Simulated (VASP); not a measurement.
# MgS (F-43m) in VASP: further runs

Runs on MgS. Level: PBEsol. Tasks: single point.

Program: VASP 6.6.1. These are calculated values, not measurements. Logs are shortened: lines on timing, memory, paths and dates and some standing lists are left out, and cuts for length are marked.

**1. The cell of the first run**

The structure is cubic, space group F-43m (No. 216). The conventional cell has a = 5.652 Å, b = 5.652 Å, c = 5.652 Å, α = 90.00°, β = 90.00°, γ = 90.00°. Within 3.2 Å of Mg (site symmetry -43m) lie 4 S at 2.45 Å. Within 3.2 Å of S (site symmetry -43m) lie 4 Mg at 2.45 Å.

**2. Single point, PBEsol**

Input file INCAR:

```
SYSTEM = MgS
PREC     = Accurate       ! precision mode
ENCUT    = 600            ! plane-wave cutoff, eV
EDIFF    = 1E-6           ! SCF threshold, eV
ISMEAR   = 0              ! smearing method
SIGMA    = 0.1            ! smearing width, eV
LREAL    = .FALSE.        ! projectors in reciprocal space
LASPH    = .TRUE.         ! aspherical terms in the spheres
NELM     = 120            ! most SCF steps
ALGO     = Normal         ! electronic algorithm
ISIF     = 2              ! what is computed and relaxed
LWAVE    = .FALSE.        ! write WAVECAR
LCHARG   = .TRUE.         ! write CHGCAR
GGA      = PS             ! functional
LELF     = .TRUE.         ! ELF
LVHAR    = .TRUE.       
NBANDS   = 16             ! bands
GGA_COMPAT= .FALSE.
```

Input file KPOINTS:

```
Automatic mesh
0
G
  4 4 4
  0 0 0
```

Input file POSCAR:

```
MgS
1.0
    3.9962471476      0.0000000000      0.0000000000
    0.0000000000      5.6515469706      0.0000000000
    0.0000000000      0.0000000000      3.9962472056
Mg S
2 2
Direct
    0.0000000000      0.0000000000      0.0000000000
    0.5000000000      0.5000000000      0.4999970000
    0.5000000000      0.2500000000      0.0000000000
    0.0000000000      0.7500000000      0.4999970000
```

Potentials or basis: VASP PAW PBE potentials, release 64 (Mg, S).

Run with:

```
cat potpaw_PBE.64/Mg/POTCAR potpaw_PBE.64/S/POTCAR > POTCAR
mpirun -np 1 vasp_std > vasp.out
```

OUTCAR:

```text
SYSTEM = MgS
   PREC = Accurate
   ENCUT = 600
   EDIFF = 1E-6
   ISMEAR = 0
   LREAL = .FALSE.
   LASPH = .TRUE.
   NELM = 120
   ISIF = 2
   GGA = PS

 ion  position               nearest neighbor table
   1  0.000  0.000  0.000-   4 2.45   3 2.45   3 2.45   4 2.45
   2  0.500  0.500  0.500-   3 2.45   4 2.45   4 2.45   3 2.45
   3  0.500  0.250  0.000-   2 2.45   1 2.45   1 2.45   2 2.45
   4  0.000  0.750  0.500-   1 2.45   2 2.45   2 2.45   1 2.45

  LATTYP: Found a simple tetragonal cell.
 ALAT       =     3.9962471476
 C/A-ratio  =     1.4142135764

  Lattice vectors:

 A1 = (  -3.9962471476,   0.0000000000,   0.0000000000)
 A2 = (   0.0000000000,   0.0000000000,   3.9962472056)
 A3 = (   0.0000000000,   5.6515469706,   0.0000000000)

Analysis of symmetry for initial positions (statically):
=====================================================================
 Subroutine PRICEL returns following result:

  LATTYP: Found a face centered cubic cell.
 ALAT       =     5.6515554405

  Lattice vectors:

 A1 = (  -1.9981235738,   2.8257734853,   1.9981355915)
 A2 = (   0.0000000000,   0.0000000000,   3.9962472056)
 A3 = (   1.9981235738,   2.8257734853,   1.9981116141)

   2 primitive cells build up your supercell.

 Routine SETGRP: Setting up the symmetry group for a
 simple tetragonal supercell.

 Subroutine GETGRP returns: Found  8 space group operations
 (whereof  8 operations were pure point group operations)
 out of a pool of 16 trial point group operations.

The static configuration has the point symmetry D_2d.

Analysis of symmetry for dynamics (positions and initial velocities):
=====================================================================
 Subroutine PRICEL returns following result:

  LATTYP: Found a face centered cubic cell.
 ALAT       =     5.6515554405

  Lattice vectors:

 A1 = (  -1.9981235738,   2.8257734853,   1.9981355915)
 A2 = (   0.0000000000,   0.0000000000,   3.9962472056)
 A3 = (   1.9981235738,   2.8257734853,   1.9981116141)

   2 primitive cells build up your supercell.

 Routine SETGRP: Setting up the symmetry group for a
 simple tetragonal supercell.

 Subroutine GETGRP returns: Found  8 space group operations
 (whereof  8 operations were pure point group operations)
 out of a pool of 16 trial point group operations.

The dynamic configuration has the point symmetry D_2d.

 Subroutine INISYM returns: Found  8 space group operations
 (whereof  8 operations are pure point group operations),
 and found     2 'primitive' translations

----------------------------------------------------------------------------------------

                                     Primitive cell

  volume of cell :      45.1276

  direct lattice vectors                    reciprocal lattice vectors
    -1.998123574  2.825773485  1.998135592    -0.250234774  0.176942704  0.000000000
     0.000000000  0.000000000  3.996247206     0.000001501 -0.176942704  0.250234770
     1.998123574  2.825773485  1.998111614     0.250234774  0.176942704  0.000000000

  length of vectors
     3.996253176  3.996247206  3.996241187     0.306473755  0.306473752  0.306473755

  position of ions in fractional coordinates (direct lattice)
     0.000000000  0.000000000  0.000000000
     0.750000000  0.749997000  0.750000000

  ion indices of the primitive-cell ions
   primitive index   ion index
                 1           1
                 2           4

----------------------------------------------------------------------------------------

 KPOINTS: Automatic mesh

Automatic generation of k-mesh.
 Grid dimensions read from file:
 generate k-points for:    4    4    4

 Generating k-lattice:

  Cartesian coordinates                     Fractional coordinates (reciprocal lattice)
     0.062558693  0.000000000  0.000000000     0.250000000  0.000000000  0.000000000
     0.000000000  0.044235676  0.000000000     0.000000000  0.250000000  0.000000000
     0.000000000  0.000000000  0.062558692     0.000000000  0.000000000  0.250000000

  Length of vectors
     0.062558693  0.044235676  0.062558692

  Shift w.r.t. Gamma in fractional coordinates (k-lattice)
     0.000000000  0.000000000  0.000000000

 Subroutine IBZKPT returns following result:
 ===========================================

 Found     18 irreducible k-points:

 Following reciprocal coordinates:
            Coordinates               Weight
  0.000000  0.000000  0.000000      1.000000
  0.250000  0.000000  0.000000      4.000000
  0.500000  0.000000  0.000000      2.000000
  0.000000  0.250000  0.000000      2.000000
  0.250000  0.250000  0.000000      8.000000
  0.500000  0.250000  0.000000      4.000000
[... 10 lines left out ...]
  0.500000  0.250000  0.500000      2.000000
  0.500000  0.500000  0.500000      1.000000
   k-points           NKPTS =     18   k-points in BZ     NKDIM =     18   number of bands    NBANDS=     16
   number of dos      NEDOS =    301   number of ions     NIONS =      4
   total plane-waves  NPLWV =  49152
   dimension x,y,z NGX =    32 NGY =   48 NGZ =   32
   dimension x,y,z NGXF=    64 NGYF=   96 NGZF=   64
   ions per type =               2   2
   NGX,Y,Z   is equivalent  to a cutoff of  13.31, 14.12, 13.31 a.u.
   NGXF,Y,Z  is equivalent  to a cutoff of  26.62, 28.24, 26.62 a.u.
 SYSTEM =  MgS
   PREC   = accura    normal or accurate (medium, high low for compatibility)
   ISTART =      0    job   : 0-new  1-cont  2-samecut
   ICHARG =      2    charge: 1-file 2-atom 10-const
   ISPIN  =      1    spin polarized calculation?
   LNONCOLLINEAR =      F non collinear calculations
   LSORBIT =      F    spin-orbit coupling
   LASPH  =      T    aspherical Exc in radial PAW
   ENCUT  =  600.0 eV  44.10 Ry    6.64 a.u.   7.98 11.29  7.98*2*pi/ulx,y,z
   NELM   =    120;   NELMIN=  2; NELMDL= -5     # of ELM steps
   EDIFF  = 0.1E-05   stopping-criterion for ELM
   LREAL  =      F    real-space projection
   EDIFFG = 0.1E-04   stopping-criterion for IOM
   NSW    =      0    number of steps for IOM
   IBRION =     -1    ionic relax: 0-MD 1-quasi-New 2-CG
   NFREE  =      0    steps in history (QN), initial steepest desc. (CG)
   ISIF   =      2    stress and relaxation
   ISYM   =      2    0-nonsym 1-usesym 2-fastsym
   POTIM  = 0.5000    time-step for ionic-motion
   TEBEG  =    0.0;   TEEND  =   0.0 temperature during run
   PSTRESS=    0.0 pullay stress
   NELECT =      16.0000    total number of electrons
   NUPDOWN=      -1.0000    fix difference up-down
   EMIN   =  10.00;   EMAX   =-10.00  energy-range for DOS
   EFERMI =   0.00;   METHOD = LEGACY
   ISMEAR =     0;   SIGMA  =   0.10  broadening in eV -4-tet -1-fermi 0-gaus
   EFERMI_NEDOS =   21; number of points for ismear=-14 and -15
   IALGO  =     38    algorithm
   IMIX   =      4    mixing-type and parameters
     AMIX     =   0.40;   BMIX     =  1.00
     AMIX_MAG =   1.60;   BMIX_MAG =  1.00
  volume/ion in A,a.u.               =      22.56       152.27
  Fermi-wavevector in a.u.,A,eV,Ry     =   0.919653  1.737893 11.507294  0.845762
  Thomas-Fermi vector in A             =   2.044871
   LORBIT       =      0    0 simple, 1 ext, 2 COOP (PROOUT), +10 PAW based schemes
   GGA     = PS    functional components
   LHFCALC =     F    Hartree Fock is set to
   AEXX    =    0.0000 exact exchange contribution
   IVDW    =     0    specifies the selected vdW correction
   LEPSILON=     F    determine dielectric tensor
   LRPA    =     F    only Hartree local field effects (RPA)
 non-spin polarized calculation
 Gauss-broadening in eV      SIGMA  =   0.10
  energy-cutoff  :      600.00
  volume of cell :       90.26
 maximum number of plane-waves:      3080
 NGX is ok and might be reduce to    32

 number of electron      16.0000001 magnetization

 Free energy of the ion-electron system (eV)
  ---------------------------------------------------
  ext. energy  EPLUGINS =         0.00000000
  ---------------------------------------------------
  free energy    TOTEN  =       -17.82543023 eV

  energy without entropy =      -17.82543023  energy(sigma->0) =      -17.82543023

 E-fermi :   1.4989     XC(G=0):  -8.5963

 val. band max:        1.0397525951   @ k =   0.0000   0.0000   0.0000
 cond. band min:       4.3604812382   @ k =   0.0000   0.0000   0.0000
 fundamental gap:      3.3207286430
 Fermi energy:         1.4989376805

 k-point     1 :       0.0000    0.0000    0.0000
  band No.  band energies     occupation
      1     -10.2475      2.00000
      2      -9.3188      2.00000
      3      -1.8296      2.00000
      4      -0.0163      2.00000
      5      -0.0163      2.00000
      6       1.0391      2.00000
[... 8 lines left out ...]
     15      11.8321      0.00000
     16      11.8323      0.00000

 k-point     2 :       0.2500    0.0000    0.0000
  band No.  band energies     occupation
      1     -10.0201      2.00000
      2      -9.3322      2.00000
      3      -1.4909      2.00000
      4      -0.8916      2.00000
      5      -0.2961      2.00000
      6       0.2087      2.00000
[... 8 lines left out ...]
     15      10.4297      0.00000
     16      10.5568      0.00000

 k-point     3 :       0.5000    0.0000    0.0000
  band No.  band energies     occupation
      1      -9.5645      2.00000
      2      -9.5645      2.00000
      3      -1.4410      2.00000
      4      -1.4410      2.00000
      5      -0.3930      2.00000
      6      -0.3930      2.00000
[... 8 lines left out ...]
     15       9.6794      0.00000
     16       9.6794      0.00000

 k-point     4 :       0.0000    0.2500    0.0000
  band No.  band energies     occupation
      1     -10.1280      2.00000
      2      -9.4747      2.00000
      3      -1.5392      2.00000
      4       0.1141      2.00000
      5       0.1141      2.00000
      6       0.3354      2.00000
[... 8 lines left out ...]
     15      10.3560      0.00000
     16      10.8865      0.00000

 k-point     5 :       0.2500    0.2500    0.0000
  band No.  band energies     occupation
      1      -9.9251      2.00000
      2      -9.4388      2.00000
      3      -1.6663      2.00000
      4      -0.8624      2.00000
      5      -0.3126      2.00000
      6       0.3128      2.00000
[... 8 lines left out ...]
     15       9.4774      0.00000
     16      10.2729      0.00000

 k-point     6 :       0.5000    0.2500    0.0000
  band No.  band energies     occupation
      1      -9.5549      2.00000
      2      -9.5549      2.00000
      3      -1.8891      2.00000
      4      -1.8891      2.00000
      5       0.2307      2.00000
      6       0.2307      2.00000
[... 8 lines left out ...]
     15       9.6865      0.00000
     16       9.6865      0.00000
[... 153 lines left out ...]
 k-point    15 :       0.5000    0.5000    0.2500
  band No.  band energies     occupation
      1      -9.4315      2.00000
      2      -9.4315      2.00000
      3      -1.8018      2.00000
      4      -1.8018      2.00000
      5      -0.2895      2.00000
      6      -0.2895      2.00000
[... 8 lines left out ...]
     15       9.8120      0.00000
     16       9.8120      0.00000

 k-point    16 :       0.5000    0.0000    0.5000
  band No.  band energies     occupation
      1      -9.3189      2.00000
      2      -9.3189      2.00000
      3      -1.8290      2.00000
      4      -1.8290      2.00000
      5      -0.0169      2.00000
      6      -0.0169      2.00000
[... 8 lines left out ...]
     15      13.2421      0.00000
     16      13.2427      0.00000

 k-point    17 :       0.5000    0.2500    0.5000
  band No.  band energies     occupation
      1      -9.3142      2.00000
      2      -9.3142      2.00000
      3      -1.6456      2.00000
      4      -1.6456      2.00000
      5      -0.3546      2.00000
      6      -0.3546      2.00000
[... 8 lines left out ...]
     15      11.1370      0.00000
     16      11.1370      0.00000

 k-point    18 :       0.5000    0.5000    0.5000
  band No.  band energies     occupation
      1      -9.3096      2.00000
      2      -9.3096      2.00000
      3      -1.2933      2.00000
      4      -1.2933      2.00000
      5      -0.8474      2.00000
      6      -0.8474      2.00000
[... 8 lines left out ...]
     15       9.4783      0.00000
     16       9.4783      0.00000

------------------------ aborting loop because EDIFF is reached ----------------------------------------

  FORCE on cell =-STRESS in cart. coord.  units (eV):
  Direction    XX          YY          ZZ          XY          YZ          ZX
  --------------------------------------------------------------------------------------
  -------------------------------------------------------------------------------------
  Total        0.0120163     -0.0709535      0.0120163      0.0000000      0.0000000      0.0000000
  in kB        0.2133084     -1.2595415      0.2133084      0.0000000      0.0000000      0.0000000
  external PRESSURE =      -0.2776416 kB  Pullay stress =       0.0000000 kB

 VOLUME and BASIS-vectors are now :
 -----------------------------------------------------------------------------
  energy-cutoff  :      600.00
  volume of cell :       90.26
      direct lattice vectors                 reciprocal lattice vectors
     3.996247148  0.000000000  0.000000000     0.250234774  0.000000000  0.000000000
     0.000000000  5.651546971  0.000000000     0.000000000  0.176942704  0.000000000
     0.000000000  0.000000000  3.996247206     0.000000000  0.000000000  0.250234770

 POSITION                                       TOTAL-FORCE (eV/Angst)
 -----------------------------------------------------------------------------------
      0.00000      0.00000      0.00000         0.000000     -0.000000      0.000000
      1.99812      2.82577      1.99811         0.000000     -0.000000      0.000000
      1.99812      1.41289      0.00000         0.000000      0.000000     -0.000000
      0.00000      4.23866      1.99811        -0.000000      0.000000     -0.000000
 -----------------------------------------------------------------------------------
    total drift:                                0.000000      0.000001      0.006770

  FREE ENERGIE OF THE ION-ELECTRON SYSTEM (eV)
  ---------------------------------------------------
  free  energy   TOTEN  =       -17.8254302322 eV

  energy  without entropy=      -17.8254302322  energy(sigma->0) =      -17.82543023
```

Wall time 13 s (1 thread of Intel Xeon (Emerald Rapids), shared host); peak memory 0.22 GiB.

What came out:

```yaml
Free_energy: -17.8254 eV
Pressure: 0.0 GPa
Band_gap_on_the_k_mesh: 3.32 eV
```

Caveat: the PAW data sets were made with another functional, which shifts forces and pressure a little. A k mesh can miss the band edges.

**3. Single point, PBEsol**

Input file INCAR:

```
  PREC = Accurate
  ENCUT = 600
  EDIFF = 1E-6
  ISMEAR = 0
  SIGMA = 0.02
  LREAL = False
  LASPH = True
  NELM = 120
  ALGO = Normal
  ISIF = 2
  LWAVE = False
  LCHARG = True
  GGA = PS
  LELF = True
  LVHAR = True
  NBANDS = 16
  GGA_COMPAT = False
```

Input file KPOINTS:

```
regular mesh
0
Gamma
  6 4 6
```

Input file POSCAR:

```
MgS
1.0
    3.9962471766      0.0000000000      0.0000000000
    0.0000000000      5.6515469706      0.0000000000
    0.0000000000      0.0000000000      3.9962471766
Mg S
2 2
Direct
    0.0000000000      0.0000000000      0.0000000000
    0.5000000000      0.5000000000      0.5000000000
    0.5000000000      0.2500000000      0.0000000000
    0.0000000000      0.7500000000      0.5000000000
```

Potentials or basis: VASP PAW PBE potentials, release 64 (Mg, S).

Run with:

```
cat potpaw_PBE.64/Mg/POTCAR potpaw_PBE.64/S/POTCAR > POTCAR
mpirun -np 1 vasp_std > vasp.out
```

Wall time 34 s (1 thread of Intel Xeon (Emerald Rapids), shared host); peak memory 0.23 GiB.

Results (log left out):

| Quantity | Value |
| --- | --- |
| Free energy | -17.8358 eV |
| Pressure | -0.1 GPa |
| Band gap on the k mesh | 3.32 eV |

Levels at points of the mesh, in eV from the valence-band top:
```
           k point  band 6  band 7  band 8  band 9  band 10  band 11
(0.00, 0.00, 0.00)    0.00    0.00    0.00    3.32     3.71     5.55
(0.50, 0.00, 0.00)   -1.43   -0.35   -0.35    6.28     6.28     6.71
(0.00, 0.50, 0.00)   -0.58   -0.58   -0.58    5.03     5.03     6.45
(0.50, 0.50, 0.00)   -0.33   -0.33   -0.33    5.01     5.01     7.55
(0.50, 0.00, 0.50)   -1.06   -1.06   -1.06    3.71     3.71     5.55
(0.50, 0.50, 0.50)   -1.89   -1.37   -1.37    5.39     5.39     7.92
```

Caveat: the PAW data sets were made with another functional, which shifts forces and pressure a little. A k mesh can miss the band edges.
